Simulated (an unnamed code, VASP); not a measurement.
One calculation of Be, two programs

Contents of INCAR:

```
SYSTEM = Be
PREC     = Accurate       ! precision mode
ENCUT    = 600            ! plane-wave cutoff, eV
EDIFF    = 1E-6           ! SCF threshold, eV
ISMEAR   = 0              ! smearing method
SIGMA    = 0.1            ! smearing width, eV
LREAL    = .FALSE.        ! projectors in reciprocal space
LASPH    = .TRUE.         ! aspherical terms in the spheres
NELM     = 100            ! most SCF steps
ALGO     = Normal         ! electronic algorithm
ISIF     = 3              ! what is computed and relaxed
LWAVE    = .FALSE.        ! write WAVECAR
LCHARG   = .FALSE.        ! write CHGCAR
GGA      = PE             ! functional
IBRION   = 2              ! ionic algorithm
NSW      = 90             ! ionic steps
EDIFFG   = -0.04          ! ionic threshold
```

The input KPOINTS:

```
regular mesh
0
G
  8 8 8
  0 0 0
```

File POSCAR:

```
Be
1.0
    1.9732490200      0.0000000000      0.0000000000
    0.0000000000      1.9732490200      0.0000000000
    0.0000000000      0.0000000000      2.4226873100
Be
1
Direct
    0.5000000000      0.5000000000      0.5000000000
```

Input for the unnamed code:

```yaml
crystal:
  lattice:
    - [1.97324902, 0.0, 0.0]
    - [0.0, 1.97324902, 0.0]
    - [0.0, 0.0, 2.42268731]
  atoms:
    - { symbol: Be, position: [0.5, 0.5, 0.5] }
basis:
  ecutwfc: 420
kpoints:
  mp_grid: { grid: [8, 8, 8] }
hamiltonian:
  xc: pbe
scf:
  occupations: { method: gaussian, width: 0.1 }
  lower_state_search: "off"
output:
  forces: true
  stress: true
  eigenvalues: true
relax:
  adjacent_minimum: "off"
  f_tol: 0.04
  max_steps: 70
  cell: { stress_tol: 0.4 }
```

Alike in both runs: task relaxation of cell and atoms; functional PBE; k mesh 8 × 8 × 8; occupations gaussian, width 0.1 eV; no spin polarisation.

```csv
,VASP,unnamed code
version,VASP 6.6.1,unnamed code
potentials or method,"VASP PAW PBE potentials, release 64 (Be)","scalar-relativistic, plane waves, PAW"
plane-wave cutoff (eV),600,420
valence electrons in the cell,2,2
```

VASP gave:

| Item | Value |
| --- | --- |
| gap on the k mesh at the Fermi level, each at its own relaxed structure (eV) | none |
| relaxed volume (Å³/atom) | 10.96 |
| relaxed length of the cell vector where the two differ most in proportion (Å) | 2.685 |

Q: Which values does the unnamed code return?

A: gap on the k mesh at the Fermi level, each at its own relaxed structure (eV): none; relaxed volume (Å³/atom): 10.92; relaxed length of the cell vector where the two differ most in proportion (Å): 2.681.

A gap of «none» marks a metal or a gap that the smearing closes.

The k mesh is coarse, so the values compare programs but aren't converged. Noted on VASP's run: the volume moved by over 15 %.

Cost of the runs:

|  | unnamed code | VASP |
| --- | --- | --- |
| wall time | 1.3 s | not given |
| run on | 1 thread | 1 core |
| processor | AMD EPYC 9R45 (Zen 5) | Intel Xeon 8259CL |
| launch command | `dft run input.yaml --threads 1 --pin off --max-ram 2048MiB --backend cpu --events-out ev --progress --plain --runs-dir out` | `mpirun -np 1 vasp_std > vasp.out` |

Each time is that of a single run on a shared host, so it is rough. The unnamed code's time covers its whole relaxation, of 6 steps. The unnamed code was a development build. These times show the scale of the cost.
